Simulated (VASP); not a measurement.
# MnAl3 (Fm-3m) in VASP: notebook

Runs on MnAl3. Level: PBEsol. Tasks: single point.

Program: VASP 6.6.1. These are calculated values, not measurements. Logs are shortened: lines on timing, memory, paths and dates and some standing lists are left out, and cuts for length are marked.

## Step 1: The cell of the first run

Symmetry: Fm-3m, No. 225, cubic system. The conventional cell has a = 6.062 Å, b = 6.062 Å, c = 6.062 Å, α = 90.00°, β = 90.00°, γ = 90.00°. Within 3.5 Å of Al (site symmetry -43m) lie 10 Al at 2.63 to 3.03 Å and 4 Mn at 2.63 Å. Within 3.5 Å of Al (site symmetry m-3m) lie 8 Al at 2.63 Å and 6 Mn at 3.03 Å. Within 3.5 Å of Mn (site symmetry m-3m) lie 14 Al at 2.63 to 3.03 Å.

## Step 2: Single point, PBEsol, collinear spin, ferromagnetic start

Input file INCAR:

```
  ALGO = Fast
  EDIFF = 1E-6
  ENCUT = 520
  GGA = PS
  ISIF = 2
  ISMEAR = 0
  ISPIN = 2
  LASPH = True
  LCHARG = True
  LELF = True
  LMAXMIX = 4
  LORBIT = 11
  LREAL = False
  LVHAR = True
  LWAVE = False
  MAGMOM = 0 0 0 4
  NBANDS = 23
  NELM = 150
  PREC = Accurate
  SIGMA = 0.1
```

Input file KPOINTS:

```
k-points
0
Gamma
  6 6 6
```

Input file POSCAR:

```
MnAl3
1.0
    0.0000000000      3.0311567796      3.0311567796
    3.0311567796      0.0000000000      3.0311567796
    3.0311567796      3.0311567796      0.0000000000
Al Mn
3 1
Direct
    0.2500000000      0.2500000000      0.2500000000
    0.7500000000      0.7500000000      0.7500000000
    0.5000000000      0.5000000000      0.5000000000
    0.0000000000      0.0000000000      0.0000000000
```

Potentials or basis: VASP PAW PBE potentials, release 64 (Al, Mn_pv).

On the command line:

```console
$ cat potpaw_PBE.64/Al/POTCAR potpaw_PBE.64/Mn_pv/POTCAR > POTCAR
$ mpirun -np 1 vasp_std > vasp.out
```

OUTCAR:

```text
EDIFF = 1E-6
   ENCUT = 520
   GGA = PS
   ISIF = 2
   ISMEAR = 0
   ISPIN = 2
   LASPH = True
   LORBIT = 11
   LREAL = False
   NELM = 150
   PREC = Accurate

 ion  position               nearest neighbor table
   1  0.250  0.250  0.250-   4 2.63   4 2.63   4 2.63   3 2.63   4 2.63   3 2.63   3 2.63   3 2.63
                             2 3.03   2 3.03   2 3.03   2 3.03   2 3.03   2 3.03
   2  0.750  0.750  0.750-   3 2.63   3 2.63   3 2.63   3 2.63   4 2.63   4 2.63   4 2.63   4 2.63
                             1 3.03   1 3.03   1 3.03   1 3.03   1 3.03   1 3.03
   3  0.500  0.500  0.500-   1 2.63   1 2.63   1 2.63   1 2.63   2 2.63   2 2.63   2 2.63   2 2.63
                             4 3.03   4 3.03   4 3.03   4 3.03   4 3.03   4 3.03
   4  0.000  0.000  0.000-   2 2.63   2 2.63   2 2.63   1 2.63   2 2.63   1 2.63   1 2.63   1 2.63
                             3 3.03   3 3.03   3 3.03   3 3.03   3 3.03   3 3.03

  LATTYP: Found a face centered cubic cell.
 ALAT       =     6.0623135592

  Lattice vectors:

 A1 = (   0.0000000000,   3.0311567796,   3.0311567796)
 A2 = (   3.0311567796,   0.0000000000,   3.0311567796)
 A3 = (   3.0311567796,   3.0311567796,   0.0000000000)

Analysis of symmetry for initial positions (statically):
=====================================================================
 Subroutine PRICEL returns:
 Original cell was already a primitive cell.

 Routine SETGRP: Setting up the symmetry group for a
 face centered cubic supercell.

 Subroutine GETGRP returns: Found 48 space group operations
 (whereof 48 operations were pure point group operations)
 out of a pool of 48 trial point group operations.

The static configuration has the point symmetry O_h .

Analysis of symmetry for dynamics (positions and initial velocities):
=====================================================================
 Subroutine PRICEL returns:
 Original cell was already a primitive cell.

 Routine SETGRP: Setting up the symmetry group for a
 face centered cubic supercell.

 Subroutine GETGRP returns: Found 48 space group operations
 (whereof 48 operations were pure point group operations)
 out of a pool of 48 trial point group operations.

The dynamic configuration has the point symmetry O_h .

Analysis of structural, dynamic, and magnetic symmetry:
=====================================================================
 Subroutine PRICEL returns:
 Original cell was already a primitive cell.

 Routine SETGRP: Setting up the symmetry group for a
 face centered cubic supercell.

[... 125 lines left out ...]
   LHFCALC =     F    Hartree Fock is set to
   AEXX    =    0.0000 exact exchange contribution
   IVDW    =     0    specifies the selected vdW correction
   LEPSILON=     F    determine dielectric tensor
   LRPA    =     F    only Hartree local field effects (RPA)
 spin polarized calculation
 RMM-DIIS sequential band-by-band and
 Gauss-broadening in eV      SIGMA  =   0.10
  energy-cutoff  :      520.00
  volume of cell :       55.70
 maximum number of plane-waves:      1524
   NGX = 15   NGY = 15   NGZ = 15

 number of electron      22.0000002 magnetization       1.1770315

 Free energy of the ion-electron system (eV)
  ---------------------------------------------------
  ext. energy  EPLUGINS =         0.00000000
  ---------------------------------------------------
  free energy    TOTEN  =       -21.62696569 eV

  energy without entropy =      -21.60367631  energy(sigma->0) =      -21.61532100

 E-fermi :   9.1623     XC(G=0): -11.3144

 val. band max:        9.1490093562   @ k =   0.5000   0.1667   0.0000
 cond. band min:       9.1640890805   @ k =   0.5000   0.3333   0.1667
 fundamental gap:      0.0150797244
 Fermi energy:         9.1622679315

 spin component 1

 k-point     1 :       0.0000    0.0000    0.0000
  band No.  band energies     occupation
      1     -38.7067      1.00000
      2     -38.7067      1.00000
      3     -38.7067      1.00000
      4      -2.1274      1.00000
      5       6.3003      1.00000
      6       6.3003      1.00000
[... 405 lines left out ...]
     22      20.1512      0.00000
     23      20.2239      0.00000
 Fermi energy:         9.1622679315

 spin component 2

 k-point     1 :       0.0000    0.0000    0.0000
  band No.  band energies     occupation
      1     -37.4672      1.00000
      2     -37.4672      1.00000
      3     -37.4672      1.00000
      4      -2.1179      1.00000
      5       6.7021      1.00000
      6       6.7021      1.00000
[... 405 lines left out ...]
     22      20.2679      0.00000
     23      20.2858      0.00000

------------------------ aborting loop because EDIFF is reached ----------------------------------------

  FORCE on cell =-STRESS in cart. coord.  units (eV):
  Direction    XX          YY          ZZ          XY          YZ          ZX
  --------------------------------------------------------------------------------------
  -------------------------------------------------------------------------------------
  Total       -0.9694457     -0.9694457     -0.9694457      0.0000000      0.0000000      0.0000000
  in kB      -27.8855283    -27.8855283    -27.8855283      0.0000000      0.0000000      0.0000000
  external PRESSURE =     -27.8855283 kB  Pullay stress =       0.0000000 kB

 VOLUME and BASIS-vectors are now :
 -----------------------------------------------------------------------------
  energy-cutoff  :      520.00
  volume of cell :       55.70
      direct lattice vectors                 reciprocal lattice vectors
     0.000000000  3.031156780  3.031156780    -0.164953526  0.164953526  0.164953526
     3.031156780  0.000000000  3.031156780     0.164953526 -0.164953526  0.164953526
     3.031156780  3.031156780  0.000000000     0.164953526  0.164953526 -0.164953526

 POSITION                                       TOTAL-FORCE (eV/Angst)
 -----------------------------------------------------------------------------------
      1.51558      1.51558      1.51558        -0.000000     -0.000000      0.000000
      4.54674      4.54674      4.54674         0.000000      0.000000     -0.000000
      3.03116      3.03116      3.03116         0.000000      0.000000      0.000000
      0.00000      0.00000      0.00000         0.000000      0.000000      0.000000
 -----------------------------------------------------------------------------------
    total drift:                                0.000000     -0.000000      0.000000

  FREE ENERGIE OF THE ION-ELECTRON SYSTEM (eV)
  ---------------------------------------------------
  free  energy   TOTEN  =       -21.6269656885 eV

  energy  without entropy=      -21.6036763089  energy(sigma->0) =      -21.61532100

 total charge

# of ion       s       p       d       tot
------------------------------------------
    1        0.394   0.401   0.000   0.796
    2        0.394   0.401   0.000   0.796
    3        0.389   0.399   0.000   0.789
    4        0.337   6.234   5.256  11.827
--------------------------------------------------
tot          1.515   7.436   5.256  14.208

 magnetization (x)

# of ion       s       p       d       tot
------------------------------------------
    1       -0.013  -0.010   0.000  -0.023
    2       -0.013  -0.010   0.000  -0.023
    3       -0.011  -0.006   0.000  -0.017
    4        0.003   0.033   1.191   1.226
--------------------------------------------------
tot         -0.034   0.007   1.191   1.163
```

OSZICAR:

```text
N       E                     dE             d eps       ncg     rms          rms(c)
DAV:   1     0.124466628575E+03    0.12447E+03   -0.10984E+04  1512   0.922E+02
DAV:   2    -0.188821054035E+02   -0.14335E+03   -0.13704E+03  1584   0.247E+02
DAV:   3    -0.237982779153E+02   -0.49162E+01   -0.48731E+01  1776   0.483E+01
DAV:   4    -0.238666681826E+02   -0.68390E-01   -0.68371E-01  1675   0.575E+00
DAV:   5    -0.238685629270E+02   -0.18947E-02   -0.18947E-02  1797   0.965E-01    0.194E+01
RMM:   6    -0.364647718989E+02   -0.12596E+02   -0.43011E+01  1800   0.459E+01    0.401E+01
RMM:   7    -0.216106619708E+02    0.14854E+02   -0.11191E+01  1576   0.221E+01    0.385E+00
RMM:   8    -0.216888500007E+02   -0.78188E-01   -0.31156E-01  1553   0.328E+00    0.250E+00
RMM:   9    -0.216460908333E+02    0.42759E-01   -0.95388E-02  1649   0.140E+00    0.184E+00
RMM:  10    -0.216292125598E+02    0.16878E-01   -0.30198E-02  1679   0.114E+00    0.640E-01
RMM:  11    -0.216270381112E+02    0.21744E-02   -0.27963E-03  1678   0.345E-01    0.240E-01
RMM:  12    -0.216270018396E+02    0.36272E-04   -0.59548E-04  1726   0.163E-01    0.148E-01
RMM:  13    -0.216269590127E+02    0.42827E-04   -0.17898E-04  1741   0.897E-02    0.582E-02
RMM:  14    -0.216269671214E+02   -0.81087E-05   -0.44092E-05  1980   0.454E-02    0.482E-02
RMM:  15    -0.216269657466E+02    0.13748E-05   -0.95750E-06  1823   0.225E-02    0.124E-02
RMM:  16    -0.216269656885E+02    0.58020E-07   -0.33117E-06  1534   0.123E-02
   1 F= -.21626966E+02 E0= -.21615321E+02  d E =-.232894E-01  mag=     1.1768
```

stdout:

```text
POSCAR found type information on POSCAR AlMn
 POSCAR found :  2 types and       4 ions
 scaLAPACK will be used
 -----------------------------------------------------------------------------
|                                                                             |
|                                                                             |
|     You enforced a specific xc type in the INCAR file but a different       |
|     I HOPE YOU KNOW WHAT YOU ARE DOING!                                     |
|                                                                             |
 -----------------------------------------------------------------------------

 LDA part: xc-table for (Slater+PW92), standard interpolation
 POSCAR, INCAR and KPOINTS ok, starting setup
 FFT: planning ... GRIDC
 FFT: planning ... GRID_SOFT
 FFT: planning ... GRID
 WAVECAR not read
 entering main loop
```

Wall time 20 s (1 thread of Intel Xeon 6975P-C (Granite Rapids), shared host); peak memory 0.2 GiB.

Results:

* Free energy: -21.6270 eV
* Pressure: -2.8 GPa
* Net moment: 1.18 μB per cell
* Site moments: Al -0.02; Mn +1.23 μB
* Valence electrons inside the program's atomic spheres: Al 0.80, 0.79 (each value once); Mn 11.83

Levels at points of the mesh, in eV from the Fermi level:
Spin up:
```
           k point  band 10  band 11  band 12  band 13  band 14  band 15
(0.00, 0.00, 0.00)    -0.04    -0.04    -0.04     1.85     2.75     2.75
(0.50, 0.00, 0.00)    -1.16    -0.45    -0.45    -0.08     1.66     1.66
(0.50, 0.50, 0.00)    -1.07    -1.07    -1.07     0.55     1.62     6.88
```
Spin down:
| k point | band 7 | band 8 | band 9 | band 10 | band 11 | band 12 | band 13 | band 14 |
| --- | --- | --- | --- | --- | --- | --- | --- | --- |
| (0.00, 0.00, 0.00) | -2.46 | -0.63 | -0.63 | -0.04 | -0.04 | -0.04 | 1.77 | 3.32 |
| (0.50, 0.00, 0.00) | -2.90 | -0.65 | -0.40 | -0.40 | -0.22 | -0.22 | -0.14 | 2.47 |
| (0.50, 0.50, 0.00) | -3.81 | -3.81 | -2.00 | -0.18 | -0.18 | 0.08 | 1.60 | 2.43 |

Caveat: the PAW data sets were made with another functional, which shifts forces and pressure a little.

## Step 3: Single point, PBEsol

This run uses another cell than the first one, of 13.42 Å³/atom.

Input file INCAR:

```
SYSTEM = MnAl3
PREC = Accurate ; ENCUT = 520
EDIFF = 1E-6 ; ISMEAR = 0
SIGMA = 0.1 ; LREAL = .False.
LASPH = .True. ; NELM = 100
ALGO = Fast ; ISIF = 2
LWAVE = .False. ; LCHARG = .True.
GGA = PS ; LELF = .True.
LVHAR = .True. ; NBANDS = 19
```

Input file KPOINTS:

```
regular mesh
0
Gamma
  12 12 12
  0 0 0
```

Input file POSCAR:

```
MnAl3
1.0
    0.0000000000      2.9944283458      2.9944283458
    2.9944283458      0.0000000000      2.9944283458
    2.9944283458      2.9944283458      0.0000000000
Al Mn
3 1
Direct
    0.2500000000      0.2500000000      0.2500000000
    0.7500000000      0.7500000000      0.7500000000
    0.5000000000      0.5000000000      0.5000000000
    0.0000000000      0.0000000000      0.0000000000
```

Potentials or basis: VASP PAW PBE potentials, release 64 (Al, Mn_pv).

On the command line:

```console
$ cat potpaw_PBE.64/Al/POTCAR potpaw_PBE.64/Mn_pv/POTCAR > POTCAR
$ mpirun -np 1 vasp_std > vasp.out
```

It took 29 s on 1 thread of Intel Xeon 6975P-C (Granite Rapids), shared host; peak memory 0.21 GiB.

It converged, with:

| Item | Value |
| --- | --- |
| Free energy | -21.5926 eV |
| Pressure | 0.0 GPa |
| Band gap on the k mesh | zero (bands 11 and 12 overlap by 1.24 eV) |

Levels at points of the mesh, in eV from the Fermi level:
```tsv
k point	band 7	band 8	band 9	band 10	band 11	band 12	band 13	band 14	band 15	band 16
(0.00, 0.00, 0.00)	-2.60	-1.00	-1.00	0.04	0.04	0.04	2.20	3.30	3.30	4.34
(0.50, 0.00, 0.00)	-3.03	-0.84	-0.54	-0.54	-0.33	-0.33	0.11	2.30	2.30	4.49
(0.50, 0.50, 0.00)	-3.79	-3.79	-2.07	-0.46	-0.46	-0.35	1.32	2.33	7.12	7.12
```

Caveat: the PAW data sets were made with another functional, which shifts forces and pressure a little; the run has no spin polarisation. Spin polarisation is off, so any magnetic state and its effect on volume and gap are missing.
